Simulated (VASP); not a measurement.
# Ge: single point with PBEsol

Ge:

```
Ge
1.0
     3.99760    0.00000    0.00000
    -1.99880    3.46202    0.00000
     0.00000    0.00000    6.59421
Ge
4
Cartesian
  0.0000 2.3080 -0.0010
  1.9988 1.1540 3.2961
  0.0000 2.3080 2.4672
  1.9988 1.1540 5.7643
```

This isn't the form of Ge at room conditions, which is diamond.

* Program: VASP 6.6.1
* Task: single point
* Functional: PBEsol
* Potentials or basis: VASP PAW PBE potentials, release 64 (Ge_d)
* Cutoff: 520 eV
* k mesh: 18 × 18 × 10
* Occupations: gaussian, width 0.1 eV
* Spin: no spin polarisation
* Dipole correction: no
* Further INCAR settings: ALGO = Normal; EDIFF = 1e-06; NBANDS = 36

| Quantity | Value |
| --- | --- |
| Pressure | -0.1 GPa |
| Largest force | 0.003 eV/Å |
| Band gap on the k mesh | zero (bands 28 and 29 overlap by 0.07 eV) |

Forces in eV/Å, atoms in the order of the input:
```
Ge   0.000  0.000 -0.003
Ge   0.000  0.000 -0.003
Ge   0.000  0.000  0.003
Ge   0.000  0.000  0.003
```

Stress tensor (GPa, compression positive):
```
-0.16  0.00  0.00
 0.00 -0.16  0.00
 0.00  0.00 -0.07
```

Levels at points of the mesh, in eV from the Fermi level:
| k point | band 24 | band 25 | band 26 | band 27 | band 28 | band 29 | band 30 | band 31 | band 32 | band 33 |
| --- | --- | --- | --- | --- | --- | --- | --- | --- | --- | --- |
| (0.00, 0.00, 0.00) | -1.56 | -1.56 | -0.23 | -0.22 | -0.10 | 0.05 | 0.05 | 2.17 | 2.17 | 2.66 |
| (0.50, 0.00, 0.00) | -6.83 | -4.68 | -3.15 | -2.91 | -1.52 | 0.39 | 1.54 | 3.42 | 3.61 | 4.24 |
| (0.00, 0.00, 0.50) | -4.89 | -0.93 | -0.93 | -0.93 | -0.93 | 0.56 | 0.56 | 3.27 | 3.27 | 3.27 |
| (0.50, 0.00, 0.50) | -7.96 | -2.63 | -2.63 | -2.49 | -2.49 | 0.40 | 0.40 | 1.98 | 1.98 | 6.02 |

It took 8.3 min on 1 thread of Intel(R) Xeon(R) Platinum 8259CL CPU @ 2.50GHz (Skylake/Cascade Lake), with other jobs on the host, peak memory 0.58 GiB.

Caveat: semilocal functionals underestimate gaps, and a narrow one can read as zero; the PAW data sets were made with another functional, which shifts forces and pressure a little.
